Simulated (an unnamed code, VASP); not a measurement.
# WS2 in VASP and in the unnamed code

```
W S
1.0
     3.18352    0.00000    0.00000
    -1.59176    2.75701    0.00000
     0.00000    0.00000   16.95058
W S
1 2
Cartesian
  0.0000 0.0000 0.0000
  0.0000 1.8380 1.5595
  0.0000 1.8380 15.3911
```

Alike in both runs: task single point; functional PBE-based screened hybrid with a share of 0.15 of exact exchange and HFSCREEN = 0.2; k mesh 5 × 5 × 1; occupations fermi-dirac, width 0.05 eV; no spin polarisation.

|  | VASP | unnamed code |
| --- | --- | --- |
| version | VASP 6.6.1 | unnamed code |
| potentials or method | VASP PAW PBE potentials, release 64 (W_sv, S) | unnamed-code PAW |
| plane-wave cutoff (eV) | 520 | 420 |
| valence electrons in the cell | 26 | 26 |

The unnamed code gave:

```
gap on the k mesh at the Fermi level (eV) : 2.55
least direct gap on the mesh (eV)         : 3.08
rms of the force components (eV/Å)        : 0.018
```

**Question.** What did VASP give for the same quantities?

**Answer.** gap on the k mesh at the Fermi level (eV): 2.56; least direct gap on the mesh (eV): 3.08; rms of the force components (eV/Å): 0.033.

VASP's potentials were made for PBE, not for PBE-based screened hybrid. Atom by atom the forces differ by 0.015 eV/Å (rms over components).

The k mesh is coarse, so the values compare programs but aren't converged. Neither program's run includes spin-orbit coupling. Noted on the unnamed code's run: odd divisions of the mesh miss points on the zone boundary, where band edges often lie, so the gap on the mesh can be too wide.

Time and hardware:

- unnamed code: 19 s of wall time on 2 threads of an Arm Neoverse V1, started by `dft run input.yaml --threads 2 --pin off --max-ram 5632MiB --backend cpu --events-out ev --progress --plain --runs-dir out`.

Each time is that of a single run on a host shared with other jobs, which can slow it. A time includes anything else that the run computed. The unnamed code was a development build.
